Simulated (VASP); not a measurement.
# TaTeS (T1 sheet) in VASP: single point with r2SCAN+U

Aim: the single point of TaTeS (T1 sheet) with r2SCAN+U.

Everything below comes from runs of VASP 6.6.1. Logs are shortened: lines on timing, memory, paths and dates and some standing lists are left out, and cuts for length are marked.

## Step 1: The cell of the first run

The cell holds a slab with vacuum, 3 atoms: a = 3.268 Å, b = 3.268 Å, c = 19.284 Å, α = 90.00°, β = 90.00°, γ = 120.00°.

## Step 2: Single point, r2SCAN+U

Input file POSCAR:

```
TaTeS
1.0
    3.2681413113      0.0000000000      0.0000000000
   -1.6340706557      2.8302933988      0.0000000000
    0.0000000000      0.0000000000     19.2841000000
Ta S Te
1 1 1
Direct
    0.0000000000      0.0000000000      0.5136755522
    0.3333333333      0.6666666667      0.5851492792
    0.6666666667      0.3333333333      0.4148507208
```

Input file INCAR.step1:

```
SYSTEM = TaTeS
PREC = Accurate ; ENCUT = 440
ISMEAR = -1 ; SIGMA = 0.05
LREAL = .FALSE. ; LASPH = .TRUE.
NELM = 200 ; LMAXMIX = 4
LDAU = .TRUE. ; LDAUTYPE = 2
LDAUL = 2 -1 -1 ; LDAUU = 4 0 0
LDAUJ = 0 0 0 ; LDIPOL = .TRUE.
IDIPOL = 3 ; DIPOL = 0.5 0.5 0.505
ISYM = 0 ; NBANDS = 18
GGA = PE ; ALGO = Normal
EDIFF = 1E-5 ; LWAVE = .TRUE.
LCHARG = .FALSE. ; GGA_COMPAT = .FALSE.
NELMDL = -8
```

Input file INCAR.step2:

```
SYSTEM = TaTeS
PREC = Accurate ; ENCUT = 440
EDIFF = 1E-6 ; ISMEAR = -1
SIGMA = 0.05 ; LREAL = .FALSE.
LASPH = .TRUE. ; NELM = 200
ALGO = Normal ; ISIF = 2
LWAVE = .FALSE. ; LCHARG = .TRUE.
LMAXMIX = 4 ; LDAU = .TRUE.
LDAUTYPE = 2 ; LDAUL = 2 -1 -1
LDAUU = 4 0 0 ; LDAUJ = 0 0 0
LDAUPRINT = 1 ; LDIPOL = .TRUE.
IDIPOL = 3 ; DIPOL = 0.5 0.5 0.505
METAGGA = R2SCAN ; LMIXTAU = .TRUE.
LELF = .TRUE. ; LVHAR = .TRUE.
LVACPOTAV = .TRUE. ; ISYM = 0
NBANDS = 18 ; ISTART = 1
GGA_COMPAT = .FALSE.
```

Input file KPOINTS:

```
Automatic mesh
0
Gamma
  12 12 1
  0.5 0.5 0
```

Potentials or basis: VASP PAW PBE potentials, release 64 (Ta_pv, S, Te).

The run is started by

```console
$ cat potpaw_PBE.64/Ta_pv/POTCAR potpaw_PBE.64/S/POTCAR potpaw_PBE.64/Te/POTCAR > POTCAR
$ cp INCAR.step1 INCAR
$ mpirun -np 1 vasp_std > vasp.out
$ cp INCAR.step2 INCAR
$ mpirun -np 1 vasp_std > vasp.out
```

OUTCAR:

```text
SYSTEM = TaTeS
   PREC = Accurate
   ENCUT = 440
   EDIFF = 1E-6
   ISMEAR = -1
   LREAL = .FALSE.
   LASPH = .TRUE.
   NELM = 200
   ISIF = 2
   METAGGA = R2SCAN
   ISYM = 0
   ISTART = 1

 ion  position               nearest neighbor table
   1  0.000  0.000  0.514-   2 2.34   2 2.34   2 2.34   3 2.68   3 2.68   3 2.68
   2  0.333  0.667  0.585-   1 2.34   1 2.34   1 2.34
   3  0.667  0.333  0.415-   1 2.68   1 2.68   1 2.68

IMPORTANT INFORMATION: All symmetrisations will be switched off!
NOSYMM: (Re-)initialisation of all symmetry stuff for point group C_1.

----------------------------------------------------------------------------------------

                                     Primitive cell

  volume of cell :     178.3740

  direct lattice vectors                    reciprocal lattice vectors
     3.268141311  0.000000000  0.000000000     0.305984321  0.176660130  0.000000000
    -1.634070656  2.830293399  0.000000000     0.000000000  0.353320260  0.000000000
     0.000000000  0.000000000 19.284100000     0.000000000  0.000000000  0.051856192

  length of vectors
     3.268141311  3.268141311 19.284100000     0.353320260  0.353320260  0.051856192

  position of ions in fractional coordinates (direct lattice)
     0.000000000  0.000000000  0.513675552
     0.333333333  0.666666667  0.585149279
     0.666666667  0.333333333  0.414850721

  ion indices of the primitive-cell ions
   primitive index   ion index
                 1           1
                 2           2
                 3           3

----------------------------------------------------------------------------------------

 KPOINTS: Automatic mesh

Automatic generation of k-mesh.
 Grid dimensions read from file:
 generate k-points for:   12   12    1

 Generating k-lattice:

  Cartesian coordinates                     Fractional coordinates (reciprocal lattice)
     0.025498693  0.014721678  0.000000000     0.083333333  0.000000000  0.000000000
     0.000000000  0.029443355  0.000000000     0.000000000  0.083333333  0.000000000
     0.000000000  0.000000000  0.051856192     0.000000000  0.000000000  1.000000000

  Length of vectors
     0.029443355  0.029443355  0.051856192

  Shift w.r.t. Gamma in fractional coordinates (k-lattice)
     0.500000000  0.500000000  0.000000000

 Subroutine IBZKPT returns following result:
 ===========================================

 Found    216 irreducible k-points:

 Following reciprocal coordinates:
            Coordinates               Weight
  0.041667  0.041667  0.000000      2.000000
 -0.041667  0.083333  0.000000      2.000000
 -0.083333  0.041667  0.000000      2.000000
  0.125000  0.041667  0.000000      2.000000
 -0.041667  0.166667  0.000000      2.000000
 -0.166667  0.125000  0.000000      2.000000
[... 16 lines left out ...]
 -0.041667  0.416667  0.000000      2.000000
 -0.416667  0.375000  0.000000      2.000000
 [... further k-points ...]
   k-points           NKPTS =    216   k-points in BZ     NKDIM =    216   number of bands    NBANDS=     18
   number of dos      NEDOS =    301   number of ions     NIONS =      3
   total plane-waves  NPLWV =  80640
   dimension x,y,z NGX =    24 NGY =   24 NGZ =  140
   dimension x,y,z NGXF=    48 NGYF=   48 NGZF=  280
   ions per type =               1   1   1
   NGX,Y,Z   is equivalent  to a cutoff of  12.21, 12.21, 12.07 a.u.
   NGXF,Y,Z  is equivalent  to a cutoff of  24.42, 24.42, 24.14 a.u.
 SYSTEM =  TaTeS
   PREC   = accura    normal or accurate (medium, high low for compatibility)
   ISTART =      1    job   : 0-new  1-cont  2-samecut
   ICHARG =      0    charge: 1-file 2-atom 10-const
   ISPIN  =      1    spin polarized calculation?
   LNONCOLLINEAR =      F non collinear calculations
   LSORBIT =      F    spin-orbit coupling
   LASPH  =      T    aspherical Exc in radial PAW
   ENCUT  =  440.0 eV  32.34 Ry    5.69 a.u.   5.59  5.59 32.98*2*pi/ulx,y,z
   NELM   =    200;   NELMIN=  2; NELMDL=  0     # of ELM steps
   EDIFF  = 0.1E-05   stopping-criterion for ELM
   LREAL  =      F    real-space projection
   EDIFFG = 0.1E-04   stopping-criterion for IOM
   NSW    =      0    number of steps for IOM
   IBRION =     -1    ionic relax: 0-MD 1-quasi-New 2-CG
   NFREE  =      0    steps in history (QN), initial steepest desc. (CG)
   ISIF   =      2    stress and relaxation
   ISYM   =      0    0-nonsym 1-usesym 2-fastsym
   POTIM  = 0.5000    time-step for ionic-motion
   TEBEG  =    0.0;   TEEND  =   0.0 temperature during run
   PSTRESS=    0.0 pullay stress
   NELECT =      23.0000    total number of electrons
   NUPDOWN=      -1.0000    fix difference up-down
   EMIN   =  10.00;   EMAX   =-10.00  energy-range for DOS
   EFERMI =   0.00;   METHOD = LEGACY
   ISMEAR =    -1;   SIGMA  =   0.05  broadening in eV -4-tet -1-fermi 0-gaus
   EFERMI_NEDOS =   21; number of points for ismear=-14 and -15
   IALGO  =     38    algorithm
   IMIX   =      4    mixing-type and parameters
     AMIX     =   0.40;   BMIX     =  1.00
     AMIX_MAG =   1.60;   BMIX_MAG =  1.00
  volume/ion in A,a.u.               =      59.46       401.24
  Fermi-wavevector in a.u.,A,eV,Ry     =   0.827066  1.562928  9.306907  0.684038
  Thomas-Fermi vector in A             =   1.939206
   LORBIT       =      0    0 simple, 1 ext, 2 COOP (PROOUT), +10 PAW based schemes
 LDA+U is selected, type is set to LDAUTYPE =  2
   angular momentum for each species LDAUL =     2   -1   -1
   U (eV)           for each species LDAUU =   4.0  0.0  0.0
   J (eV)           for each species LDAUJ =   0.0  0.0  0.0
   METAGGA = R2SCAN    functional components
   LHFCALC =     F    Hartree Fock is set to
   AEXX    =    0.0000 exact exchange contribution
   IVDW    =     0    specifies the selected vdW correction
   LEPSILON=     F    determine dielectric tensor
   LRPA    =     F    only Hartree local field effects (RPA)
 non-spin polarized calculation
  energy-cutoff  :      440.00
  volume of cell :      178.37
 maximum number of plane-waves:      3781
   NGX = 11   NGY = 11   NGZ = 65

atom =   1  type =  1  l = 2

 onsite density matrix

spin component  1

  0.2247  0.0000  0.0000 -0.0257  0.0000
  0.0000  0.2853 -0.0000  0.0000 -0.0257
  0.0000 -0.0000  0.2004  0.0000 -0.0000
 -0.0257  0.0000  0.0000  0.2853  0.0000
  0.0000 -0.0257 -0.0000  0.0000  0.2247

spin component  2

  0.2247  0.0000  0.0000 -0.0257  0.0000
  0.0000  0.2853 -0.0000  0.0000 -0.0257
  0.0000 -0.0000  0.2004  0.0000 -0.0000
 -0.0257  0.0000  0.0000  0.2853  0.0000
  0.0000 -0.0257 -0.0000  0.0000  0.2247

 occupancies and eigenvectors

  o =  0.2004  v = -0.0000  0.0000  1.0000 -0.0000  0.0000  0.0000  0.0000  0.0000  0.0000  0.0000      0.0000  0.0000  0.0000  0.0000  0.0000  0.0000  0.0000  0.0000  0.0000  0.0000
  o =  0.2004  v =  0.0000  0.0000  0.0000  0.0000  0.0000 -0.0000  0.0000  1.0000 -0.0000  0.0000      0.0000  0.0000  0.0000  0.0000  0.0000  0.0000  0.0000  0.0000  0.0000  0.0000
  o =  0.2153  v =  0.7841 -0.1893  0.0000  0.2875 -0.5163  0.0000  0.0000  0.0000  0.0000  0.0000      0.0000  0.0000  0.0000  0.0000  0.0000  0.0000  0.0000  0.0000  0.0000  0.0000
  o =  0.2153  v =  0.0000  0.0000  0.0000  0.0000  0.0000  0.7841 -0.1893  0.0000  0.2875 -0.5163      0.0000  0.0000  0.0000  0.0000  0.0000  0.0000  0.0000  0.0000  0.0000  0.0000
  o =  0.2153  v =  0.0000  0.0000  0.0000  0.0000  0.0000  0.5163  0.2875  0.0000  0.1893  0.7841      0.0000  0.0000  0.0000  0.0000  0.0000  0.0000  0.0000  0.0000  0.0000  0.0000
  o =  0.2153  v =  0.5163  0.2875  0.0000  0.1893  0.7841  0.0000  0.0000  0.0000  0.0000  0.0000      0.0000  0.0000  0.0000  0.0000  0.0000  0.0000  0.0000  0.0000  0.0000  0.0000
  o =  0.2947  v =  0.0000  0.0000  0.0000  0.0000  0.0000  0.2188  0.7249 -0.0000 -0.5967 -0.2658      0.0000  0.0000  0.0000  0.0000  0.0000  0.0000  0.0000  0.0000  0.0000  0.0000
  o =  0.2947  v =  0.2188  0.7249 -0.0000 -0.5967 -0.2658  0.0000  0.0000  0.0000  0.0000  0.0000      0.0000  0.0000  0.0000  0.0000  0.0000  0.0000  0.0000  0.0000  0.0000  0.0000
  o =  0.2947  v = -0.2658  0.5967  0.0000  0.7249 -0.2188  0.0000  0.0000  0.0000  0.0000  0.0000      0.0000  0.0000  0.0000  0.0000  0.0000  0.0000  0.0000  0.0000  0.0000  0.0000
  o =  0.2947  v =  0.0000  0.0000  0.0000  0.0000  0.0000 -0.2658  0.5967  0.0000  0.7249 -0.2188      0.0000  0.0000  0.0000  0.0000  0.0000  0.0000  0.0000  0.0000  0.0000  0.0000

 number of electron      22.9999999 magnetization

 dipolmoment           0.000000      0.000000      0.039771 electrons x Angstroem

 Free energy of the ion-electron system (eV)
  ---------------------------------------------------
  ext. energy  EPLUGINS =         0.00000000
  ---------------------------------------------------
  free energy    TOTEN  =       -79.60551601 eV

  energy without entropy =      -79.58861117  energy(sigma->0) =      -79.59706359

 E-fermi :  -0.1423     XC(G=0):  -4.3093

 val. band max:       -0.1948698238   @ k =  -0.0833  -0.2083   0.0000
 cond. band min:      -0.1394140216   @ k =  -0.2083   0.3333   0.0000
 fundamental gap:      0.0554558022
 Fermi energy:        -0.1423483298

 k-point     1 :       0.0417    0.0417    0.0000
  band No.  band energies     occupation
      1     -37.2009      2.00000
      2     -37.0485      2.00000
      3     -37.0324      2.00000
      4     -16.1895      2.00000
      5     -14.4087      2.00000
      6      -7.3838      2.00000
[... 10 lines left out ...]
     17       4.5384      0.00000
     18       4.8816      0.00000

 k-point     2 :      -0.0417    0.0833    0.0000
  band No.  band energies     occupation
      1     -37.2009      2.00000
      2     -37.0485      2.00000
      3     -37.0324      2.00000
      4     -16.1895      2.00000
      5     -14.4087      2.00000
      6      -7.3838      2.00000
[... 10 lines left out ...]
     17       4.5384      0.00000
     18       4.8808      0.00000

 k-point     3 :      -0.0833    0.0417    0.0000
  band No.  band energies     occupation
      1     -37.2009      2.00000
      2     -37.0485      2.00000
      3     -37.0324      2.00000
      4     -16.1895      2.00000
      5     -14.4087      2.00000
      6      -7.3838      2.00000
[... 412 lines left out ...]
 k-point    23 :      -0.0417    0.4167    0.0000
  band No.  band energies     occupation
      1     -37.3898      2.00000
      2     -37.1260      2.00000
      3     -37.1147      2.00000
      4     -14.6862      2.00000
      5     -12.6238      2.00000
      6      -7.3869      2.00000
[... 10 lines left out ...]
     17       5.3856      0.00000
     18       5.9497      0.00000

 k-point    24 :      -0.4167    0.3750    0.0000
  band No.  band energies     occupation
      1     -37.3898      2.00000
      2     -37.1260      2.00000
      3     -37.1147      2.00000
      4     -14.6862      2.00000
      5     -12.6238      2.00000
      6      -7.3869      2.00000
[... 10 lines left out ...]
     17       5.3856      0.00000
     18       5.9497      0.00000

 [... further k-points ...]
[... 5 lines left out ...]
  --------------------------------------------------------------------------------------
  -------------------------------------------------------------------------------------
  Total       12.2425241     12.2423980      8.9578738     -0.0001095     -0.0000053      0.0000092
  in kB      109.9638377    109.9627054     80.4607102     -0.0009839     -0.0000478      0.0000822
  external PRESSURE =     100.1290844 kB  Pullay stress =       0.0000000 kB

 VOLUME and BASIS-vectors are now :
 -----------------------------------------------------------------------------
  energy-cutoff  :      440.00
  volume of cell :      178.37
      direct lattice vectors                 reciprocal lattice vectors
     3.268141311  0.000000000  0.000000000     0.305984321  0.176660130  0.000000000
    -1.634070656  2.830293399  0.000000000     0.000000000  0.353320260  0.000000000
     0.000000000  0.000000000 19.284100000     0.000000000  0.000000000  0.051856192

 POSITION                                       TOTAL-FORCE (eV/Angst)
 -----------------------------------------------------------------------------------
      0.00000      0.00000      9.90577         0.000004     -0.000002     -0.602633
     -0.00000      1.88686     11.28408        -0.000005      0.000003      3.084236
      1.63407      0.94343      8.00002         0.000001     -0.000001     -2.481603
 -----------------------------------------------------------------------------------
    total drift:                               -0.000001      0.000001      0.000585

  FREE ENERGIE OF THE ION-ELECTRON SYSTEM (eV)
  ---------------------------------------------------
  free  energy   TOTEN  =       -79.6055160077 eV

  energy  without entropy=      -79.5886111746  energy(sigma->0) =      -79.59706359

 vacuum level on the upper side and lower side of the slab         4.569         3.790
```

Wall time 18 min (1 thread of Intel Xeon 6975P-C (Granite Rapids), shared host); peak memory 0.75 GiB.

What came out:

- Free energy: -79.6055 eV
- Largest force: 3.084 eV/Å

Forces in eV/Å, atoms in the order of the input:
```
Ta   0.000  0.000 -0.603
S    0.000  0.000  3.084
Te   0.000  0.000 -2.482
```

Eigenvalues of the final occupation matrices:
```tsv
site	spin	trace	eigenvalues
site 1 d	1	1.22	0.20 0.22 0.22 0.29 0.29
site 1 d	2	1.22	0.20 0.22 0.22 0.29 0.29
```

Caveat: the PAW data sets were made with another functional, which shifts forces and pressure a little; spin-orbit coupling is left out, which moves the levels of the heavy elements; U without spin polarisation on a metal has little footing.
